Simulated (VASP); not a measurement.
Here is a VASP 6.6.1 calculation.

INCAR

```
PREC = Accurate ; ENCUT = 520
EDIFF = 1E-6 ; ISMEAR = 1
SIGMA = 0.15 ; LREAL = Auto
LASPH = T ; NELM = 100
ALGO = Normal ; ISIF = 2
LWAVE = F ; LCHARG = T
GGA = PE ; LELF = T
LVHAR = T ; NBANDS = 146
LUSENCCL = F
```

KPOINTS

```
regular mesh
0
Gamma
  2 2 2
```

Contents of POSCAR:

```
LaZn4Ge2
1.0
    7.7724195400      0.0000008900      0.0000000000
   -3.8862090000      6.7311132200      0.0000000000
    0.0000000000      0.0000000000      8.3676900000
Zn Ge La
12 6 3
Direct
    0.1962559171      0.0084440454     -0.0056205476
    0.8112367620      0.8043117239     -0.0056264035
   -0.0079411775      0.1892756763     -0.0056401468
    0.7646477462      0.0137066955      0.2508330256
    0.2475113185      0.2355812074      0.2508244211
   -0.0129480052      0.7528567483      0.2508339817
    0.1982835491      0.0106491781      0.5057068319
    0.8114327848      0.8022759537      0.5057224873
   -0.0101192981      0.1890754126      0.5057369477
    0.7076987668      0.0052886304      0.7471125245
    0.2966709750      0.2927959569      0.7471043980
   -0.0048375824      0.7038165678      0.7471018883
    0.3536952313     -0.0438394520      0.2532095477
    0.6015805632      0.6471693942      0.2532089501
    0.0442252042      0.3989319259      0.2532119378
    0.3774361218      0.0071738006      0.7510043991
    0.6287862159      0.6230280644      0.7510175449
   -0.0067290046      0.3716978045      0.7510072672
    0.3331412102      0.6672981952     -0.0102041304
    0.6664031530      0.3341906953      0.1543134366
    0.3331437049      0.6672864587      0.5109884568
```

Potentials or basis: VASP PAW PBE potentials, release 64 (Zn, Ge_d, La).

Run with:

```console
$ cat potpaw_PBE.64/Zn/POTCAR potpaw_PBE.64/Ge_d/POTCAR potpaw_PBE.64/La/POTCAR > POTCAR
$ mpirun -np 1 vasp_std > vasp.out
```

(1) Estimate the largest force.

(2) What does it give for the band gap on the k mesh?

(3) Predict the pressure.

Results:

(1) 1.994 eV/Å.

(2) zero (an odd number of electrons rules out a gap without spin polarisation).

(3) 1.4 GPa.

Caveat: the k points lie up to 0.47 Å⁻¹ apart, too coarse for converged energies and pressures of a metal; spin-orbit coupling is left out, which moves the levels of the heavy elements.

The PBE single point behind this (21 atoms in its input) took 6 min of wall time on one NVIDIA H100 GPU, with one MPI rank of Intel Xeon Platinum 8481C (Sapphire Rapids). The host and GPU were shared with other jobs.
